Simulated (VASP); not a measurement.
Here is a VASP 6.6.1 calculation.

INCAR

```
ALGO = Normal
EDIFF = 1E-7
EDIFFG = -0.005
ENCUT = 500
GGA = CA
GGA_COMPAT = F
IBRION = 2
ISIF = 3
ISMEAR = -1
LASPH = T
LCHARG = F
LREAL = F
LWAVE = F
NELM = 120
NELMIN = 4
NSW = 60
PREC = Accurate
PSTRESS = 350.0
SIGMA = 0.1
```

The input KPOINTS:

```
k-points
0
Gamma
  14 14 14
```

Contents of POSCAR:

```
Br
1.0
    2.5810907904      0.0000000000      0.0000000000
    0.0000000000      2.5810907904      0.0000000000
    0.0000000000      0.0000000000      2.5810907904
Br
1
Direct
    0.0000000000      0.0000000000      0.0000000000
```

Potentials or basis: VASP PAW LDA potentials, release 64 (Br).

Run with:

```bash
$ cat potpaw_LDA.64/Br/POTCAR > POTCAR
$ mpirun -np 1 vasp_std > vasp.out
```

Q: What does it give for the relaxed volume?

A: 19.01 Å³/atom.

Q: Predict the relaxed cell.

A: a = 2.669 Å, b = 2.669 Å, c = 2.669 Å, α = 90.00°, β = 90.00°, γ = 90.00°.

Q: Estimate the space group after relaxing (to 0.1 Å).

A: Pm-3m (No. 221).

Q: Estimate the band gap on the k mesh.

A: Zero (an odd number of electrons rules out a gap without spin polarisation).

Final structure:
```
CELL_PARAMETERS angstrom
2.66908 0.00000 0.00000
0.00000 2.66908 0.00000
0.00000 0.00000 2.66908
ATOMIC_POSITIONS crystal
Br 0.00000 0.00000 0.00000
```

Caveat: the cell is relaxed towards a set pressure, so the run minimises the enthalpy, not the energy; an odd number of electrons without spin polarisation forces a metal; a magnetic or distorted state may lie lower.

Timing: the LDA cell relaxation behind this needed 39 s on one MPI rank of Intel Xeon 8481C. The host was shared with other jobs.
